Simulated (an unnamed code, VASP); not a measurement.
**MgI2: VASP beside the unnamed code**

```
Mg I
1.0
     4.14000    0.00000    0.00000
    -2.07000    3.58535    0.00000
     0.00000    0.00000    6.88000
Mg I
1 2
Direct
  0.86000 0.93000 0.05250
  0.47333 0.73667 0.19750
  0.66667 0.33333 0.75000
```

Change from the starting cell: shortest bond scaled by 0.58, PAW files, partial_waves polarizable.

Alike in both runs: task single point; functional r2SCAN; k mesh 7 × 7 × 4; occupations fermi-dirac, width 0.03 eV; no spin polarisation.

```csv
,VASP,unnamed code
version,VASP 6.6.1,unnamed code
potentials or method,"VASP PAW PBE potentials, release 64 (Mg, I)","PAW with the unnamed code's default frozen-core files, scalar-relativistic"
plane-wave cutoff (eV),520,500
valence electrons in the cell,16,44
```

|  | VASP | unnamed code | unnamed code less VASP |
| --- | --- | --- | --- |
| gap on the k mesh at the Fermi level (eV) | 2.42 | 2.46 | +0.044 |
| pressure (GPa) | 33.1 | 32.4 | -0.75 |
| traceless stress, the component that is largest in VASP (GPa) | -40.71 | -39.84 | +0.866 |
| rms of the force components (eV/Å) | 17.446 | 17.080 | -0.3667 |

VASP's potentials were made for PBE, not for r2SCAN. Atom by atom the forces differ by 0.367 eV/Å (rms over components). Both programs put the cell under a high pressure, so it lies far from rest at this level. The functional is the same, so the differences come from potentials, cutoffs and numerics. VASP's potentials hold 16 valence electrons a cell and the unnamed code's 44, so a difference there can come from the potentials and not from the codes.

Neither program's run includes spin-orbit coupling.

Time and hardware:

|  | VASP | unnamed code |
| --- | --- | --- |
| wall time | not given | 20 s |
| run on | 1 core | 1 thread |
| processor | Intel Xeon Platinum 8488C (Sapphire Rapids) | Intel Xeon Platinum 8488C (Sapphire Rapids) |
| launch command | `mpirun -np 1 vasp_std > vasp.out` | `dft run input.yaml --threads 1 --pin off --max-ram 3072MiB --backend cpu --events-out ev --progress --plain --runs-dir out` |

Each time is that of a single run on a host shared with other jobs, which can slow it. A time includes anything else that the run computed. The unnamed code was a development build.
